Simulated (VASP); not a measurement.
The system is CoSi.

```
Co Si
1.0
     1.24341    0.71789    3.96051
    -1.24341    0.71789    3.96051
     0.00000   -1.43577    3.96051
Co Si
1 1
Cartesian
  0.0000 0.0000 0.0000
  0.0000 0.0000 5.9408
```

```yaml
Program: VASP 6.6.1
Task: relaxation of cell and atoms
Functional: PBE
Potentials_or_basis: VASP PAW PBE potentials, release 64 (Co, Si)
Cutoff: 600 eV
k_mesh: 12 × 12 × 12
Occupations: gaussian, width 0.1 eV
Spin: collinear spin, ferromagnetic start
Starting_moments: "[0.33, 0.0] μB"
```

At the start: pressure 8.2 GPa; volume 10.61 Å³/atom.

Q: How do energy, volume and symmetry change on relaxing?

A: Over 6 steps the energy falls by 172.7 meV/atom and the volume is 11.12 Å³/atom (+4.9 %); space group R-3m (No. 166, to 0.1 Å) before and after; moment 0.23 μB per cell.

Step by step:
```
step  energy change (eV)  largest force (eV/Å)  pressure (GPa)  volume (Å³)
   1              0.0000                0.0000            8.17        21.21
   2             -0.3387                0.0000           -3.43        22.72
   3             -0.3423                0.0000           -2.89        22.57
   4             -0.3421                0.0000           -2.79        22.55
   5             -0.3421                0.0000            3.12        21.94
   6             -0.3454                0.0000            0.10        22.24
```

Final structure:
```xyz
2
Lattice="1.3270 0.7662 3.6464 -1.3270 0.7662 3.6464 0.0000 -1.5323 3.6464" Properties=species:S:1:pos:R:3 pbc="T T T"
Co    0.0000    0.0000    0.0000
Si    0.0000    0.0000    5.4696
```

The PBE cell relaxation behind this (2 atoms in its input) took 32 min of wall time on one MPI rank of virtual AMD Turin. Command: `mpirun -np 1 vasp_std > vasp.out`. The host was shared, so the time is rough.
